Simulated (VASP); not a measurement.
BP: single point with PBE

The system is BP, a slab with vacuum.

```
B P
1.0
     3.40700    0.00000    0.00000
    -1.70350    2.95055    0.00000
     0.00000    0.00000   28.00000
B P
1 1
Direct
  0.33333 0.66667 0.50766
  0.66667 0.33333 0.49234
```

```
Program             : VASP 6.6.1
Task                : single point
Functional          : PBE
Potentials or basis : VASP PAW PBE potentials, release 64 (B, P)
Cutoff              : 420 eV
k mesh              : 12 × 12 × 1
Occupations         : gaussian, width 0.02 eV
Spin                : no spin polarisation
```

- Largest force: 1.625 eV/Å
- Band gap on the k mesh: 1.22 eV

Forces in eV/Å, atoms in the order of the input:
```
B    0.000  0.000 -1.625
P    0.000  0.000  1.625
```

Levels at points of the mesh, in eV from the valence-band top:
```csv
k point,band 1,band 2,band 3,band 4,band 5,band 6,band 7,band 8,band 9
"(0.00, 0.00, 0.00)",-12.24,-3.19,-0.89,-0.89,3.44,4.06,4.68,4.68,5.31
"(0.50, 0.00, 0.00)",-9.90,-7.10,-2.61,-0.73,1.57,2.89,7.73,8.40,9.07
```

It took 47 s on 1 thread of Intel(R) Xeon(R) Processor (Emerald Rapids), with other jobs on the host, peak memory 0.33 GiB.
